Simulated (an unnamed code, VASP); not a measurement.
# CuO in VASP and in the unnamed code

```
Cu O
1.0
     2.29404   -1.67637    0.00000
     2.29404    1.67637    0.00000
    -0.83268    0.00000    4.95462
Cu O
2 2
Direct
  0.50000 0.00000 0.50000
  0.00000 0.50000 0.00000
  0.41840 0.58160 0.75000
  0.58160 0.41840 0.25000
```

Alike in both runs: task single point; functional RPBE; dispersion D3(BJ); k mesh 10 × 10 × 5; occupations fermi-dirac, width 0.05 eV; no spin polarisation.

```csv
,VASP,unnamed code
version,VASP 6.6.1,unnamed code
potentials or method,"VASP PAW PBE potentials, release 64 (Cu_sv_GW, O)",unnamed-code PAW
plane-wave cutoff (eV),820,420
valence electrons in the cell,50,50
```

```csv
,VASP,unnamed code,unnamed code less VASP
gap on the k mesh at the Fermi level (eV),none,none,-
pressure (GPa),-1.6,-0.7,+0.92
"traceless stress, the component that is largest in VASP (GPa)",-3.87,-3.90,-0.033
rms of the force components (eV/Å),0.035,0.033,-0.0018
```

VASP's potentials were made for PBE, not for RPBE. Atom by atom the forces differ by 0.002 eV/Å (rms over components). A gap of «none» marks a metal or a gap that the smearing closes.

Run times:

- unnamed code: 1.3 s of wall time on 2 threads of an AMD EPYC 9R45 (Zen 5), started by `dft run input.yaml --threads 2 --pin off --max-ram 5120MiB --backend cpu --events-out ev --progress --plain --runs-dir out`.

Each time is that of a single run on a host shared with other jobs, which can slow it. A run may also have computed things that aren't shown. The unnamed code was a development build.
